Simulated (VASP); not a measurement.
Runs of VASP 6.6.1 on BP. The structure is that of space group F-43m (No. 216), or close to it. The cells are those of the table. 

```tsv
level	cell	k mesh	smearing	grid for exact exchange (PRECFOCK)	screening parameter	gap on the mesh (eV)	pressure (GPa)	largest force (eV/Å)
HSE06	a = 3.230 Å, angles 61.5°, 2 atoms	6 × 6 × 6	gaussian 0.01 eV	Normal	0.2079 1/Å	1.90	-9.9	0.01
PBE	a = 3.188 Å, angles 58.4°, 2 atoms	6 × 6 × 6	gaussian 0.01 eV	-	-	0.95	11.5	0.02
PBE	a = 3.201 Å, angles 59.5°, 2 atoms	6 × 6 × 6	gaussian 0.01 eV	-	-	1.24	4.3	0.01
PBE	a = 3.188 Å, angles 58.4°, 2 atoms	10 × 10 × 10	fermi-dirac 0.02 eV	-	-	(b)	11.4	0.03
PBE	a = 3.182 Å, angles 57.9°, 2 atoms	10 × 10 × 10	fermi-dirac 0.02 eV	-	-	(a)	15.4	0.03
PBE	a = 3.215 Å, angles 60.5°, 2 atoms	6 × 6 × 6	gaussian 0.01 eV	-	-	1.29	-1.7	0.01
HSE06	a = 3.238 Å, angles 62.0°, 2 atoms	6 × 6 × 6	gaussian 0.01 eV	Normal	0.2079 1/Å	1.85	-12.2	0.01
PBE	a = 3.230 Å, angles 61.5°, 2 atoms	6 × 6 × 6	gaussian 0.01 eV	-	-	1.17	-6.8	0.02
```

Alike in all rows: task single point; potentials or basis VASP PAW PBE potentials, release 64 (B, P); no spin polarisation; cutoff (eV) 520.

Problem. Estimate the missing entries.

Solution. (a) 0.78; (b) 0.96.

Caveats: the PAW data sets were made with another functional, which shifts forces and pressure a little (some runs).

A k mesh can miss the band edges.

Wall times with 2 atoms in the input: PBE single point (6 runs), 11 to 31 s each on one MPI rank of Intel Xeon 8259CL; HSE06 single point (2 runs), 12 to 14 min each on one MPI rank of Intel Xeon 6975P-C. Launch command: `mpirun -np 1 vasp_std > vasp.out`. The times give a sense of scale, and aren't a controlled comparison. The hosts were shared with other jobs, which can slow a run.
